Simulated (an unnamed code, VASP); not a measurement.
## Two plane-wave programs on Bi2Se3

```
Bi Se
1.0
     2.19834    1.26921   10.17318
    -2.19834    1.26921   10.17318
     0.00000   -2.53842   10.17318
Bi Se
2 3
Direct
  0.39559 0.39559 0.39559
  0.60441 0.60441 0.60441
  0.00000 0.00000 0.00000
  0.22103 0.22103 0.22103
  0.77897 0.77897 0.77897
```

Change from the starting cell: strain +0.050 along x and y, -0.025 along z, atoms carried along.

Alike in both runs: task single point; functional PBE; k mesh 6 × 6 × 6; occupations gaussian, width 0.05 eV; no spin polarisation.

|  | VASP | unnamed code |
| --- | --- | --- |
| version | VASP 6.6.1 | unnamed code |
| potentials or method | VASP PAW PBE potentials, release 64 (Bi_d, Se) | scalar-relativistic, plane waves, PAW |
| plane-wave cutoff (eV) | 520 | 420 |
| valence electrons in the cell | 48 | 78 |

|  | VASP | unnamed code | unnamed code less VASP |
| --- | --- | --- | --- |
| gap on the k mesh at the Fermi level (eV) | 0.40 | 0.40 | +0.003 |
| least direct gap on the mesh (eV) | 0.40 | 0.40 | +0.003 |
| pressure (GPa) | -3.4 | -3.4 | 0.00 |
| traceless stress, the component that is largest in VASP (GPa) | 1.76 | 1.76 | +0.002 |
| rms of the force components (eV/Å) | 0.137 | 0.140 | +0.0032 |

Atom by atom the forces differ by 0.003 eV/Å (rms over components). VASP's potentials hold 48 valence electrons a cell and the unnamed code's 78, so a difference there can come from the potentials and not from the codes.

Spin-orbit coupling is off throughout.

How long it took:

|  | VASP | unnamed code |
| --- | --- | --- |
| wall time | not given | 4 s |
| run on | 1 core | 2 threads |
| processor | Intel Xeon 6975P-C (Granite Rapids) | Intel Xeon 6975P-C (Granite Rapids) |
| launch command | `mpirun -np 1 vasp_std > vasp.out` | `dft run input.yaml --threads 2 --pin off --max-ram 5120MiB --backend cpu --events-out ev --progress --plain --runs-dir out` |

Each time is that of a single run on a shared host, so it is rough. A run may also have computed things that aren't shown. The unnamed code was a development build.
